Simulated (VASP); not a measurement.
# InGa2As3 (P3m1) in VASP: further runs

InGa2As3 is run at these levels: PBE, r2SCAN; tasks: single point, relaxation of cell and atoms.

Everything below comes from runs of VASP 6.6.1. Logs are shortened: lines on timing, memory, paths and dates and some standing lists are left out, and cuts for length are marked.

## 1. The cell of the first run

Symmetry: P3m1, No. 156, trigonal system. Conventional cell: a = 4.170 Å, b = 4.170 Å, c = 10.238 Å, α = 90.00°, β = 90.00°, γ = 120.00°. Within 3.3 Å of Ga (site symmetry 3m) lie 4 As at 2.48 to 2.53 Å. Within 3.3 Å of Ga (site symmetry 3m) lie 4 As at 2.49 to 2.53 Å. Within 3.4 Å of In (site symmetry 3m) lie 4 As at 2.61 to 2.67 Å. As (site symmetry 3m) has 4 Ga at 2.49 to 2.53 Å within 3.3 Å. Within 3.3 Å of As (site symmetry 3m) lie 3 Ga at 2.53 Å and 1 In at 2.67 Å. Within 3.3 Å of As (site symmetry 3m) lie 1 Ga at 2.48 Å and 3 In at 2.61 Å.

## 2. Single point, PBE

File INCAR:

```
ALGO     = Normal         # electronic algorithm
EDIFF    = 1E-6           # SCF threshold, eV
ENCUT    = 520            # plane-wave cutoff, eV
GGA      = PE             # functional
ISIF     = 2              # what is computed and relaxed
ISMEAR   = -1             # smearing method
LASPH    = T              # aspherical terms in the spheres
LCHARG   = F              # write CHGCAR
LREAL    = F              # projectors in reciprocal space
LWAVE    = F              # write WAVECAR
NBANDS   = 36             # bands
NELM     = 100            # most SCF steps
PREC     = Accurate       # precision mode
SIGMA    = 0.02           # smearing width, eV
```

File KPOINTS:

```
k-points
0
Gamma
  6 6 2
```

File POSCAR:

```
InGa2As3
1.0
    4.1696675922      0.0000000000      0.0000000000
   -2.0848337961      3.6110380601      0.0000000000
    0.0000000000      0.0000000000     10.2382683084
Ga In As
2 1 3
Direct
    0.0000000000      0.0000000000     -0.0064675914
    0.6666666667      0.3333333333      0.6731368028
    0.3333333333      0.6666666667      0.3351147105
    0.6666666667      0.3333333333      0.9165176748
    0.3333333333      0.6666666667      0.5958530906
    0.0000000000      0.0000000000      0.2358453128
```

Potentials or basis: VASP PAW PBE potentials, release 64 (Ga_d, In_d, As).

Launch:

```sh
> cat potpaw_PBE.64/Ga_d/POTCAR potpaw_PBE.64/In_d/POTCAR potpaw_PBE.64/As/POTCAR > POTCAR
> mpirun -np 1 vasp_std > vasp.out
```

OUTCAR:

```text
EDIFF = 1E-6
   ENCUT = 520
   GGA = PE
   ISIF = 2
   ISMEAR = -1
   LASPH = T
   LREAL = F
   NELM = 100
   PREC = Accurate

 ion  position               nearest neighbor table
   1  0.000  0.000  0.994-   6 2.48   4 2.53   4 2.53   4 2.53
   2  0.667  0.333  0.673-   4 2.49   5 2.53   5 2.53   5 2.53
   3  0.333  0.667  0.335-   6 2.61   6 2.61   6 2.61   5 2.67
   4  0.667  0.333  0.917-   2 2.49   1 2.53   1 2.53   1 2.53
   5  0.333  0.667  0.596-   2 2.53   2 2.53   2 2.53   3 2.67
   6  0.000  0.000  0.236-   1 2.48   3 2.61   3 2.61   3 2.61

  LATTYP: Found a hexagonal cell.
 ALAT       =     4.1696675922
 C/A-ratio  =     2.4554159491

  Lattice vectors:

 A1 = (   4.1696675922,   0.0000000000,   0.0000000000)
 A2 = (  -2.0848337961,   3.6110380601,   0.0000000000)
 A3 = (   0.0000000000,   0.0000000000,  10.2382683084)

Analysis of symmetry for initial positions (statically):
=====================================================================
 Subroutine PRICEL returns:
 Original cell was already a primitive cell.

 Routine SETGRP: Setting up the symmetry group for a
 hexagonal supercell.

 Subroutine GETGRP returns: Found  6 space group operations
 (whereof  6 operations were pure point group operations)
 out of a pool of 24 trial point group operations.

The static configuration has the point symmetry C_3v.

Analysis of symmetry for dynamics (positions and initial velocities):
=====================================================================
 Subroutine PRICEL returns:
 Original cell was already a primitive cell.

 Routine SETGRP: Setting up the symmetry group for a
 hexagonal supercell.

 Subroutine GETGRP returns: Found  6 space group operations
 (whereof  6 operations were pure point group operations)
 out of a pool of 24 trial point group operations.

The dynamic configuration has the point symmetry C_3v.

 Subroutine INISYM returns: Found  6 space group operations
 (whereof  6 operations are pure point group operations),
 and found     1 'primitive' translations

----------------------------------------------------------------------------------------

                                     Primitive cell

  volume of cell :     154.1558

  direct lattice vectors                    reciprocal lattice vectors
     4.169667592  0.000000000  0.000000000     0.239827271  0.138464340  0.000000000
    -2.084833796  3.611038060  0.000000000     0.000000000  0.276928679  0.000000000
     0.000000000  0.000000000 10.238268308     0.000000000  0.000000000  0.097672767

  length of vectors
     4.169667592  4.169667592 10.238268308     0.276928679  0.276928679  0.097672767

  position of ions in fractional coordinates (direct lattice)
     0.000000000  0.000000000  0.993532409
     0.666666667  0.333333333  0.673136803
     0.333333333  0.666666667  0.335114711
     0.666666667  0.333333333  0.916517675
     0.333333333  0.666666667  0.595853091
     0.000000000  0.000000000  0.235845313

  ion indices of the primitive-cell ions
   primitive index   ion index
                 1           1
                 2           2
                 3           3
                 4           4
                 5           5
                 6           6

----------------------------------------------------------------------------------------

 KPOINTS: k-points

Automatic generation of k-mesh.
 Grid dimensions read from file:
 generate k-points for:    6    6    2

 Generating k-lattice:

  Cartesian coordinates                     Fractional coordinates (reciprocal lattice)
     0.039971212  0.023077390  0.000000000     0.166666667  0.000000000  0.000000000
     0.000000000  0.046154780  0.000000000     0.000000000  0.166666667  0.000000000
     0.000000000  0.000000000  0.048836384     0.000000000  0.000000000  0.500000000

  Length of vectors
     0.046154780  0.046154780  0.048836384

  Shift w.r.t. Gamma in fractional coordinates (k-lattice)
     0.000000000  0.000000000  0.000000000

 Subroutine IBZKPT returns following result:
 ===========================================

 Found     14 irreducible k-points:

 Following reciprocal coordinates:
            Coordinates               Weight
  0.000000  0.000000  0.000000      1.000000
  0.166667  0.000000  0.000000      6.000000
  0.333333  0.000000  0.000000      6.000000
  0.500000  0.000000  0.000000      3.000000
  0.166667  0.166667  0.000000      6.000000
  0.333333  0.166667  0.000000     12.000000
  0.333333  0.333333  0.000000      2.000000
  0.000000  0.000000  0.500000      1.000000
  0.166667  0.000000  0.500000      6.000000
  0.333333  0.000000  0.500000      6.000000
  0.500000  0.000000  0.500000      3.000000
  0.166667  0.166667  0.500000      6.000000
  0.333333  0.166667  0.500000     12.000000
  0.333333  0.333333  0.500000      2.000000
   k-points           NKPTS =     14   k-points in BZ     NKDIM =     14   number of bands    NBANDS=     36
   number of dos      NEDOS =    301   number of ions     NIONS =      6
   total plane-waves  NPLWV =  81920
   dimension x,y,z NGX =    32 NGY =   32 NGZ =   80
   dimension x,y,z NGXF=    64 NGYF=   64 NGZF=  160
   ions per type =               2   1   3
   NGX,Y,Z   is equivalent  to a cutoff of  12.76, 12.76, 12.99 a.u.
   NGXF,Y,Z  is equivalent  to a cutoff of  25.52, 25.52, 25.98 a.u.
 SYSTEM =  unknown system
   PREC   = accura    normal or accurate (medium, high low for compatibility)
   ISTART =      0    job   : 0-new  1-cont  2-samecut
   ICHARG =      2    charge: 1-file 2-atom 10-const
   ISPIN  =      1    spin polarized calculation?
   LNONCOLLINEAR =      F non collinear calculations
   LSORBIT =      F    spin-orbit coupling
   LASPH  =      T    aspherical Exc in radial PAW
   ENCUT  =  520.0 eV  38.22 Ry    6.18 a.u.   7.75  7.75 19.04*2*pi/ulx,y,z
   NELM   =    100;   NELMIN=  2; NELMDL= -5     # of ELM steps
   EDIFF  = 0.1E-05   stopping-criterion for ELM
   LREAL  =      F    real-space projection
   EDIFFG = 0.1E-04   stopping-criterion for IOM
   NSW    =      0    number of steps for IOM
   IBRION =     -1    ionic relax: 0-MD 1-quasi-New 2-CG
   NFREE  =      0    steps in history (QN), initial steepest desc. (CG)
   ISIF   =      2    stress and relaxation
   ISYM   =      2    0-nonsym 1-usesym 2-fastsym
   POTIM  = 0.5000    time-step for ionic-motion
   TEBEG  =    0.0;   TEEND  =   0.0 temperature during run
   PSTRESS=    0.0 pullay stress
   NELECT =      54.0000    total number of electrons
   NUPDOWN=      -1.0000    fix difference up-down
   EMIN   =  10.00;   EMAX   =-10.00  energy-range for DOS
   EFERMI =   0.00;   METHOD = LEGACY
   ISMEAR =    -1;   SIGMA  =   0.02  broadening in eV -4-tet -1-fermi 0-gaus
   EFERMI_NEDOS =   21; number of points for ismear=-14 and -15
   IALGO  =     38    algorithm
   IMIX   =      4    mixing-type and parameters
     AMIX     =   0.40;   BMIX     =  1.00
     AMIX_MAG =   1.60;   BMIX_MAG =  1.00
  volume/ion in A,a.u.               =      25.69       173.38
  Fermi-wavevector in a.u.,A,eV,Ry     =   1.154036  2.180812 18.120232  1.331799
  Thomas-Fermi vector in A             =   2.290676
   LORBIT       =      0    0 simple, 1 ext, 2 COOP (PROOUT), +10 PAW based schemes
   GGA     = PE    functional components
   LHFCALC =     F    Hartree Fock is set to
   AEXX    =    0.0000 exact exchange contribution
   IVDW    =     0    specifies the selected vdW correction
   LEPSILON=     F    determine dielectric tensor
   LRPA    =     F    only Hartree local field effects (RPA)
 non-spin polarized calculation
  energy-cutoff  :      520.00
  volume of cell :      154.16
 maximum number of plane-waves:      4185
 NGX is ok and might be reduce to    32
   NGX = 15   NGY = 15   NGZ = 39

 number of electron      54.0000012 magnetization

 Free energy of the ion-electron system (eV)
  ---------------------------------------------------
  ext. energy  EPLUGINS =         0.00000000
  ---------------------------------------------------
  free energy    TOTEN  =       -24.08594625 eV

  energy without entropy =      -24.08517254  energy(sigma->0) =      -24.08555939

 E-fermi :   3.7356     XC(G=0):  -9.1565

 val. band max:        3.7355367889   @ k =   0.0000   0.0000   0.0000
 cond. band min:       4.2037366893   @ k =   0.0000   0.0000   0.5000
 fundamental gap:      0.4681999004
 Fermi energy:         3.7355637946

 k-point     1 :       0.0000    0.0000    0.0000
  band No.  band energies     occupation
      1     -11.1739      2.00000
      2     -11.1399      2.00000
      3     -11.1181      2.00000
      4     -11.1181      2.00000
      5     -11.1058      2.00000
      6     -11.1058      2.00000
[... 28 lines left out ...]
     35       8.0456      0.00000
     36       8.6183      0.00000

 k-point     2 :       0.1667    0.0000    0.0000
  band No.  band energies     occupation
      1     -11.1764      2.00000
      2     -11.1432      2.00000
      3     -11.1253      2.00000
      4     -11.1137      2.00000
      5     -11.1045      2.00000
      6     -11.1007      2.00000
[... 28 lines left out ...]
     35       8.4167      0.00000
     36       8.6272      0.00000

 k-point     3 :       0.3333    0.0000    0.0000
  band No.  band energies     occupation
      1     -11.1860      2.00000
      2     -11.1524      2.00000
      3     -11.1365      2.00000
      4     -11.1060      2.00000
      5     -11.0983      2.00000
      6     -11.0912      2.00000
[... 28 lines left out ...]
     35       9.3074      0.00000
     36       9.3210      0.00000
[... 352 lines left out ...]
 k-point    13 :       0.3333    0.1667    0.5000
  band No.  band energies     occupation
      1     -11.1884      2.00000
      2     -11.1582      2.00000
      3     -11.1394      2.00000
      4     -11.1036      2.00000
      5     -11.0954      2.00000
      6     -11.0896      2.00000
[... 28 lines left out ...]
     35       9.1823      0.00000
     36       9.4881      0.00000

 k-point    14 :       0.3333    0.3333    0.5000
  band No.  band energies     occupation
      1     -11.1880      2.00000
      2     -11.1602      2.00000
      3     -11.1404      2.00000
      4     -11.1024      2.00000
      5     -11.0938      2.00000
      6     -11.0912      2.00000
[... 28 lines left out ...]
     35       9.1718      0.00000
     36       9.8435      0.00000

------------------------ aborting loop because EDIFF is reached ----------------------------------------

  FORCE on cell =-STRESS in cart. coord.  units (eV):
  Direction    XX          YY          ZZ          XY          YZ          ZX
  --------------------------------------------------------------------------------------
  -------------------------------------------------------------------------------------
  Total        0.1320574      0.1320574      0.1169505     -0.0000000      0.0000000      0.0000000
  in kB        1.3725029      1.3725029      1.2154934     -0.0000000      0.0000000      0.0000000
  external PRESSURE =       1.3201664 kB  Pullay stress =       0.0000000 kB

 VOLUME and BASIS-vectors are now :
 -----------------------------------------------------------------------------
  energy-cutoff  :      520.00
  volume of cell :      154.16
      direct lattice vectors                 reciprocal lattice vectors
     4.169667592  0.000000000  0.000000000     0.239827271  0.138464340  0.000000000
    -2.084833796  3.611038060  0.000000000     0.000000000  0.276928679  0.000000000
     0.000000000  0.000000000 10.238268308     0.000000000  0.000000000  0.097672767

 POSITION                                       TOTAL-FORCE (eV/Angst)
 -----------------------------------------------------------------------------------
      0.00000      0.00000     10.17205        -0.000000      0.000000      0.000648
      2.08483      1.20368      6.89176         0.000000      0.000000      0.000228
     -0.00000      2.40736      3.43099        -0.000000     -0.000000      0.002879
      2.08483      1.20368      9.38355         0.000000     -0.000000     -0.000792
     -0.00000      2.40736      6.10050        -0.000000     -0.000000     -0.010471
      0.00000      0.00000      2.41465         0.000000     -0.000000      0.007508
 -----------------------------------------------------------------------------------
    total drift:                               -0.000003      0.000001      0.000036

  FREE ENERGIE OF THE ION-ELECTRON SYSTEM (eV)
  ---------------------------------------------------
  free  energy   TOTEN  =       -24.0859462452 eV

  energy  without entropy=      -24.0851725435  energy(sigma->0) =      -24.08555939
```

Wall time 2.9 min (1 thread of Intel Xeon 8259CL, shared host); peak memory 0.31 GiB.

Results:

* Free energy: -24.0859 eV
* Pressure: 0.1 GPa
* Largest force: 0.010 eV/Å
* Band gap on the k mesh: zero (filled and empty bands touch)

Forces on the atoms (eV/Å):
```
Ga   0.000  0.000  0.001
Ga   0.000  0.000  0.000
In   0.000  0.000  0.003
As   0.000  0.000 -0.001
As   0.000  0.000 -0.010
As   0.000  0.000  0.008
```

Caveat: semilocal functionals underestimate gaps, and a narrow one can read as zero; spin-orbit coupling is left out, which moves the levels of the heavy elements.

(Continued in part 2 of 2.)

The gap in the log of VASP goes by the Fermi energy; the results here count the filled bands.